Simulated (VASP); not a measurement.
Here is a VASP 6.6.1 calculation.

File INCAR:

```
PREC = Accurate
ENCUT = 500
EDIFF = 1E-6
ISMEAR = 1
SIGMA = 0.1
LREAL = False
LASPH = True
NELM = 120
ALGO = Normal
ISIF = 2
LWAVE = False
LCHARG = False
GGA = PS
NBANDS = 20
GGA_COMPAT = False
```

Contents of KPOINTS:

```
Automatic mesh
0
Gamma
  12 12 6
```

File POSCAR:

```
SnSe2
1.0
    3.8109987816      0.0000000000      0.0000000000
   -1.9054993908      3.3004217586      0.0000000000
    0.0000000000      0.0000000000      6.1370000000
Sn Se
1 2
Direct
    0.0000000000      0.0000000000      0.0000000000
    0.3333333333      0.6666666667      0.2500000000
    0.6666666667      0.3333333333      0.7500000000
```

Potentials or basis: VASP PAW PBE potentials, release 64 (Sn_d, Se).

The run is started by

```console
$ cat potpaw_PBE.64/Sn_d/POTCAR potpaw_PBE.64/Se/POTCAR > POTCAR
$ mpirun -np 1 vasp_std > vasp.out
```

Q: What does it give for the largest force?

A: 0.558 eV/Å.

Q: Predict the band gap on the k mesh.

A: 0.63 eV (least direct gap 1.00 eV).

Forces in eV/Å, atoms in the order of the input:
```
Sn   0.000  0.000  0.000
Se   0.000  0.000  0.558
Se   0.000  0.000 -0.558
```

Caveat: semilocal functionals underestimate gaps, and a narrow one can read as zero; the PAW data sets were made with another functional, which shifts forces and pressure a little; spin-orbit coupling is left out, which moves the levels of the heavy elements. A k mesh can miss the band edges.

Cost: the PBEsol single point behind this (3 atoms in its input) took 2.6 min on one MPI rank of Intel Xeon 8481C. The host was shared with other jobs, which can slow a run.
